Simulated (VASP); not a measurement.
# SrC2 (P1) in VASP: further runs

The runs below take SrC2 through single point, with LDA.

Program: VASP 6.6.1. These are calculated values, not measurements. Logs are shortened: lines on timing, memory, paths and dates and some standing lists are left out, and cuts for length are marked.

### Step 1. The cell of the first run

The typed cell holds 6 atoms: a = 3.711 Å, b = 3.711 Å, c = 7.422 Å, α = 85.43°, β = 85.43°, γ = 85.43°.

### Step 2. Single point, LDA

Contents of INCAR:

```
ALGO = Normal
EDIFF = 1E-6
ENCUT = 520
GGA_COMPAT = F
ISIF = 2
ISMEAR = 0
LASPH = T
LCHARG = F
LREAL = F
LWAVE = F
NBANDS = 27
NELM = 120
PREC = Accurate
SIGMA = 0.15
```

Contents of KPOINTS:

```
k-points
0
Gamma
  2 2 1
```

Contents of POSCAR:

```
SrC2
1.0
    2.5173260000      1.4533790000      2.3066620000
   -2.5173260000      1.4533790000      2.3066620000
    0.0000000000     -5.8135140000      4.6133240000
Sr C
2 4
Direct
    0.0005347560     -0.0134622392     -0.0058889568
   -0.0001647986      0.0060362259      0.5129944486
    0.5568950150      0.6270281643      0.2831974063
    0.4353752326      0.4228214355      0.1752719638
    0.6174805673      0.5923797262      0.7764089918
    0.3875506297      0.4119443713      0.7132870490
```

Potentials or basis: VASP PAW LDA potentials, release 64 (Sr_sv, C).

On the command line:

```
cat potpaw_LDA.64/Sr_sv/POTCAR potpaw_LDA.64/C/POTCAR > POTCAR
mpirun -np 1 vasp_std > vasp.out
```

OUTCAR:

```text
EDIFF = 1E-6
   ENCUT = 520
   ISIF = 2
   ISMEAR = 0
   LASPH = T
   LREAL = F
   NELM = 120
   PREC = Accurate

 ion  position               nearest neighbor table
   1  0.001  0.987  0.994-   5 2.80   4 2.85   4 2.85   4 2.86   6 2.87   3 2.90   5 2.99   5 3.04
                             4 3.22   3 3.23   6 3.27   6 3.42   5 3.54   3 3.55   2 3.57   2 3.86
   2  1.000  0.006  0.513-   6 2.76   5 2.76   6 2.91   3 2.92   3 2.96   6 2.99   3 3.18   5 3.21
                             4 3.23   5 3.33   6 3.46   3 3.47   1 3.57   4 3.57   1 3.86   1 4.94
   3  0.557  0.627  0.283-   4 1.28   1 2.90   2 2.92   2 2.96   2 3.18   1 3.23   2 3.47   1 3.55

   4  0.435  0.423  0.175-   3 1.28   1 2.85   1 2.85   1 2.86   1 3.22   2 3.23   2 3.57
   5  0.617  0.592  0.776-   6 1.27   2 2.76   1 2.80   1 2.99   1 3.04   2 3.21   2 3.33   1 3.54

   6  0.388  0.412  0.713-   5 1.27   2 2.76   1 2.87   2 2.91   2 2.99   1 3.27   1 3.42   2 3.46

  LATTYP: Found a base centered monoclinic cell.
 ALAT       =     5.4527057870
 B/A-ratio  =     0.9233309474
 C/A-ratio  =     1.3610802473
 COS(beta)  =    -0.1083403966

  Lattice vectors:

 A1 = (  -2.5173260000,  -1.4533790000,  -2.3066620000)
 A2 = (   2.5173260000,  -1.4533790000,  -2.3066620000)
 A3 = (   0.0000000000,  -5.8135140000,   4.6133240000)

Analysis of symmetry for initial positions (statically):
=====================================================================
 Subroutine PRICEL returns:
 Original cell was already a primitive cell.

 Routine SETGRP: Setting up the symmetry group for a
 base centered monoclinic supercell.

 Subroutine GETGRP returns: Found  1 space group operations
 (whereof  1 operations were pure point group operations)
 out of a pool of  4 trial point group operations.

The static configuration has the point symmetry C_1 .

Analysis of symmetry for dynamics (positions and initial velocities):
=====================================================================
 Subroutine PRICEL returns:
 Original cell was already a primitive cell.

 Routine SETGRP: Setting up the symmetry group for a
 base centered monoclinic supercell.

 Subroutine GETGRP returns: Found  1 space group operations
 (whereof  1 operations were pure point group operations)
 out of a pool of  4 trial point group operations.

The dynamic configuration has the point symmetry C_1 .

 Subroutine INISYM returns: Found  1 space group operations
 (whereof  1 operations are pure point group operations),
 and found     1 'primitive' translations

----------------------------------------------------------------------------------------

                                     Primitive cell

  volume of cell :     101.2706

  direct lattice vectors                    reciprocal lattice vectors
     2.517326000  1.453379000  2.306662000     0.198623460  0.114675322  0.144508946
    -2.517326000  1.453379000  2.306662000    -0.198623460  0.114675322  0.144508946
     0.000000000 -5.813514000  4.613324000     0.000000000 -0.114675322  0.072254498

  length of vectors
     3.710785670  3.710785670  7.421570141     0.271080327  0.271080327  0.135540186

  position of ions in fractional coordinates (direct lattice)
     0.000534756  0.986537761  0.994111043
     0.999835201  0.006036226  0.512994449
     0.556895015  0.627028164  0.283197406
     0.435375233  0.422821435  0.175271964
     0.617480567  0.592379726  0.776408992
     0.387550630  0.411944371  0.713287049

  ion indices of the primitive-cell ions
   primitive index   ion index
                 1           1
                 2           2
                 3           3
                 4           4
                 5           5
                 6           6

----------------------------------------------------------------------------------------

 KPOINTS: k-points

Automatic generation of k-mesh.
 Grid dimensions read from file:
 generate k-points for:    2    2    1

 Generating k-lattice:

  Cartesian coordinates                     Fractional coordinates (reciprocal lattice)
     0.099311730  0.057337661  0.072254473     0.500000000  0.000000000  0.000000000
    -0.099311730  0.057337661  0.072254473     0.000000000  0.500000000  0.000000000
     0.000000000 -0.114675322  0.072254498     0.000000000  0.000000000  1.000000000

  Length of vectors
     0.135540164  0.135540164  0.135540186

  Shift w.r.t. Gamma in fractional coordinates (k-lattice)
     0.000000000  0.000000000  0.000000000

 -----------------------------------------------------------------------------
|                                                                             |
|           W    W    AA    RRRRR   N    N  II  N    N   GGGG   !!!           |
|           W    W   A  A   R    R  NN   N  II  NN   N  G    G  !!!           |
|           W    W  A    A  R    R  N N  N  II  N N  N  G       !!!           |
|           W WW W  AAAAAA  RRRRR   N  N N  II  N  N N  G  GGG   !            |
|           WW  WW  A    A  R   R   N   NN  II  N   NN  G    G                |
|           W    W  A    A  R    R  N    N  II  N    N   GGGG   !!!           |
|                                                                             |
|     Your reciprocal lattice and k-lattice belong to different lattice       |
|     classes:                                                                |
|                                                                             |
|        The reciprocal lattice is base-centered monoclinic,                  |
|        whereas your k-lattice is rhombohedral (trigonal).                   |
|                                                                             |
|     Results are often still useful ...                                      |
|                                                                             |
 -----------------------------------------------------------------------------

 Subroutine IBZKPT returns following result:
 ===========================================

 Found      4 irreducible k-points:

 Following reciprocal coordinates:
            Coordinates               Weight
  0.000000  0.000000  0.000000      1.000000
  0.500000  0.000000  0.000000      1.000000
  0.000000  0.500000  0.000000      1.000000
  0.500000  0.500000  0.000000      1.000000
   k-points           NKPTS =      4   k-points in BZ     NKDIM =      4   number of bands    NBANDS=     27
   number of dos      NEDOS =    301   number of ions     NIONS =      6
   total plane-waves  NPLWV =  43904
   dimension x,y,z NGX =    28 NGY =   28 NGZ =   56
   dimension x,y,z NGXF=    56 NGYF=   56 NGZF=  112
   ions per type =               2   4
   NGX,Y,Z   is equivalent  to a cutoff of  12.54, 12.54, 12.54 a.u.
   NGXF,Y,Z  is equivalent  to a cutoff of  25.09, 25.09, 25.09 a.u.
 SYSTEM =  unknown system
   PREC   = accura    normal or accurate (medium, high low for compatibility)
   ISTART =      0    job   : 0-new  1-cont  2-samecut
   ICHARG =      2    charge: 1-file 2-atom 10-const
   ISPIN  =      1    spin polarized calculation?
   LNONCOLLINEAR =      F non collinear calculations
   LSORBIT =      F    spin-orbit coupling
   LASPH  =      T    aspherical Exc in radial PAW
   ENCUT  =  520.0 eV  38.22 Ry    6.18 a.u.   6.90  6.90 13.80*2*pi/ulx,y,z
   NELM   =    120;   NELMIN=  2; NELMDL= -5     # of ELM steps
   EDIFF  = 0.1E-05   stopping-criterion for ELM
   LREAL  =      F    real-space projection
   EDIFFG = 0.1E-04   stopping-criterion for IOM
   NSW    =      0    number of steps for IOM
   IBRION =     -1    ionic relax: 0-MD 1-quasi-New 2-CG
   NFREE  =      0    steps in history (QN), initial steepest desc. (CG)
   ISIF   =      2    stress and relaxation
   ISYM   =      2    0-nonsym 1-usesym 2-fastsym
   POTIM  = 0.5000    time-step for ionic-motion
   TEBEG  =    0.0;   TEEND  =   0.0 temperature during run
   PSTRESS=    0.0 pullay stress
   NELECT =      36.0000    total number of electrons
   NUPDOWN=      -1.0000    fix difference up-down
   EMIN   =  10.00;   EMAX   =-10.00  energy-range for DOS
   EFERMI =   0.00;   METHOD = LEGACY
   ISMEAR =     0;   SIGMA  =   0.15  broadening in eV -4-tet -1-fermi 0-gaus
   EFERMI_NEDOS =   21; number of points for ismear=-14 and -15
   IALGO  =     38    algorithm
   IMIX   =      4    mixing-type and parameters
     AMIX     =   0.40;   BMIX     =  1.00
     AMIX_MAG =   1.60;   BMIX_MAG =  1.00
  volume/ion in A,a.u.               =      16.88       113.90
  Fermi-wavevector in a.u.,A,eV,Ry     =   1.159706  2.191526 18.298716  1.344918
  Thomas-Fermi vector in A             =   2.296296
   LORBIT       =      0    0 simple, 1 ext, 2 COOP (PROOUT), +10 PAW based schemes
   GGA     = CA    functional components
   LHFCALC =     F    Hartree Fock is set to
   AEXX    =    0.0000 exact exchange contribution
   IVDW    =     0    specifies the selected vdW correction
   LEPSILON=     F    determine dielectric tensor
   LRPA    =     F    only Hartree local field effects (RPA)
 non-spin polarized calculation
 Gauss-broadening in eV      SIGMA  =   0.15
  energy-cutoff  :      520.00
  volume of cell :      101.27
 maximum number of plane-waves:      2762
 NGX is ok and might be reduce to    28
   NGX = 13   NGY = 13   NGZ = 27

 number of electron      36.0000000 magnetization

 Free energy of the ion-electron system (eV)
  ---------------------------------------------------
  ext. energy  EPLUGINS =         0.00000000
  ---------------------------------------------------
  free energy    TOTEN  =       -42.10569269 eV

  energy without entropy =      -42.10569269  energy(sigma->0) =      -42.10569269

 E-fermi :   2.5725     XC(G=0):  -9.9722

 val. band max:        1.8227407513   @ k =   0.5000   0.5000   0.0000
 cond. band min:       3.3438323867   @ k =   0.0000   0.0000   0.0000
 fundamental gap:      1.5210916354
 Fermi energy:         2.5725400928

 k-point     1 :       0.0000    0.0000    0.0000
  band No.  band energies     occupation
      1     -32.2063      2.00000
      2     -31.9035      2.00000
      3     -14.6310      2.00000
      4     -14.1703      2.00000
      5     -14.1255      2.00000
      6     -13.9824      2.00000
[... 19 lines left out ...]
     26       8.0744      0.00000
     27       8.6518      0.00000

 k-point     2 :       0.5000    0.0000    0.0000
  band No.  band energies     occupation
      1     -32.1748      2.00000
      2     -31.8715      2.00000
      3     -14.6614      2.00000
      4     -14.4611      2.00000
      5     -14.3386      2.00000
      6     -14.1110      2.00000
[... 19 lines left out ...]
     26       8.5405      0.00000
     27       9.2811      0.00000

 k-point     3 :       0.0000    0.5000    0.0000
  band No.  band energies     occupation
      1     -32.1746      2.00000
      2     -31.8714      2.00000
      3     -14.6813      2.00000
      4     -14.4580      2.00000
      5     -14.3558      2.00000
      6     -14.0938      2.00000
[... 19 lines left out ...]
     26       8.2142      0.00000
     27       9.2621      0.00000

 k-point     4 :       0.5000    0.5000    0.0000
  band No.  band energies     occupation
      1     -32.1448      2.00000
      2     -31.8412      2.00000
      3     -14.5472      2.00000
      4     -14.5002      2.00000
      5     -14.3734      2.00000
      6     -14.2356      2.00000
[... 19 lines left out ...]
     26       9.6185      0.00000
     27       9.6901      0.00000

------------------------ aborting loop because EDIFF is reached ----------------------------------------

  FORCE on cell =-STRESS in cart. coord.  units (eV):
  Direction    XX          YY          ZZ          XY          YZ          ZX
  --------------------------------------------------------------------------------------
  -------------------------------------------------------------------------------------
  Total       -1.3636810     -1.1384564     -3.2757750     -0.2824397      0.1699552      0.0083692
  in kB      -21.5744589    -18.0112376    -51.8252245     -4.4684093      2.6888191      0.1324075
  external PRESSURE =     -30.4703070 kB  Pullay stress =       0.0000000 kB

 VOLUME and BASIS-vectors are now :
 -----------------------------------------------------------------------------
  energy-cutoff  :      520.00
  volume of cell :      101.27
      direct lattice vectors                 reciprocal lattice vectors
     2.517326000  1.453379000  2.306662000     0.198623460  0.114675322  0.144508946
    -2.517326000  1.453379000  2.306662000    -0.198623460  0.114675322  0.144508946
     0.000000000 -5.813514000  4.613324000     0.000000000 -0.114675322  0.072254498

 POSITION                                       TOTAL-FORCE (eV/Angst)
 -----------------------------------------------------------------------------------
     -2.48209     -4.34469      6.86300         0.011172     -0.287312      0.245840
      2.50172     -1.52039      4.68681         0.046986      0.225702     -0.333296
     -0.17655      0.07432      4.03739         0.278557     -0.009403     -1.798339
      0.03160      0.22834      2.78816        -0.330664     -0.281589      2.050206
      0.06319     -2.75528      6.37257        -0.141607     -0.072403     -1.357678
     -0.06141     -2.98474      5.13479         0.135556      0.425005      1.193266
 -----------------------------------------------------------------------------------
    total drift:                               -0.000018      0.000004      0.000015

  FREE ENERGIE OF THE ION-ELECTRON SYSTEM (eV)
  ---------------------------------------------------
  free  energy   TOTEN  =       -42.1056926928 eV

  energy  without entropy=      -42.1056926928  energy(sigma->0) =      -42.10569269
```

Wall time 8.1 s (1 thread of Intel Xeon Platinum 8488C (Sapphire Rapids), shared host); peak memory 0.16 GiB.

What came out:

- Free energy: -42.1057 eV
- Pressure: -3.0 GPa
- Largest force: 2.096 eV/Å
- Band gap on the k mesh: 1.52 eV (least direct gap 2.15 eV)

Forces in eV/Å, atoms in the order of the input:
```
Sr   0.011 -0.287  0.246
Sr   0.047  0.226 -0.333
C    0.279 -0.009 -1.798
C   -0.331 -0.282  2.050
C   -0.142 -0.072 -1.358
C    0.136  0.425  1.193
```

Caveat: the k points lie up to 0.85 Å⁻¹ apart; an odd mesh through Γ misses points on the zone boundary, where band edges can lie; forces of over 1 eV/Å act on the atoms, so gaps and moduli don't describe the material at rest.

### Step 3. Single point, LDA

Contents of INCAR:

```
ALGO = Normal ; EDIFF = 1E-6
ENCUT = 520 ; GGA_COMPAT = False
ISIF = 2 ; ISMEAR = 0
LASPH = True ; LCHARG = False
LREAL = False ; LWAVE = False
NBANDS = 27 ; NELM = 120
PREC = Accurate ; SIGMA = 0.15
```

KPOINTS is that of step 2.

Contents of POSCAR:

```
SrC2
1.0
    2.5173260000      1.4533790000      2.3066620000
   -2.5173260000      1.4533790000      2.3066620000
    0.0000000000     -5.8135140000      4.6133240000
Sr C
2 4
Direct
    0.0007904567     -0.0192264184     -0.0081436872
   -0.0003116699      0.0084472275      0.5183054601
    0.5395680595      0.6377905384      0.2769891432
    0.4490990993      0.4339651834      0.1657336826
    0.6258227994      0.5911562524      0.7665862329
    0.3820172006      0.4157224100      0.7165604138
```

Potentials or basis: VASP PAW LDA potentials, release 64 (Sr_sv, C).

On the command line:

```
cat potpaw_LDA.64/Sr_sv/POTCAR potpaw_LDA.64/C/POTCAR > POTCAR
mpirun -np 1 vasp_std > vasp.out
```

Run time: 8.2 s. Hardware: 1 thread of Intel Xeon Platinum 8488C (Sapphire Rapids), shared host; peak memory 0.16 GiB.

Results (log left out):

```
Free energy            : -42.0987 eV
Pressure               : -0.8 GPa
Largest force          : 0.723 eV/Å
Band gap on the k mesh : 1.53 eV (least direct gap 2.26 eV)
```

Forces on the atoms (eV/Å):
```
Sr   0.004 -0.363  0.341
Sr   0.067  0.396 -0.435
C   -0.141 -0.388  0.593
C    0.084 -0.002 -0.304
C   -0.145  0.056 -0.202
C    0.131  0.302  0.007
```

Stress tensor (GPa, compression positive):
```
-2.03 -0.49 -0.66
-0.49 -1.06  0.01
-0.66  0.01  0.70
```

Levels at points of the mesh, in eV from the valence-band top:
```
           k point  band 16  band 17  band 18  band 19  band 20  band 21
(0.00, 0.00, 0.00)    -1.17    -0.93    -0.74     1.53     1.97     3.41
(0.50, 0.00, 0.00)    -1.23    -1.02    -0.68     1.82     3.29     4.00
(0.00, 0.50, 0.00)    -1.31    -0.82    -0.75     2.22     3.45     3.89
(0.50, 0.50, 0.00)    -1.33    -0.85     0.00     2.26     3.99     4.68
```

Caveat: the k points lie up to 0.85 Å⁻¹ apart; an odd mesh through Γ misses points on the zone boundary, where band edges can lie.
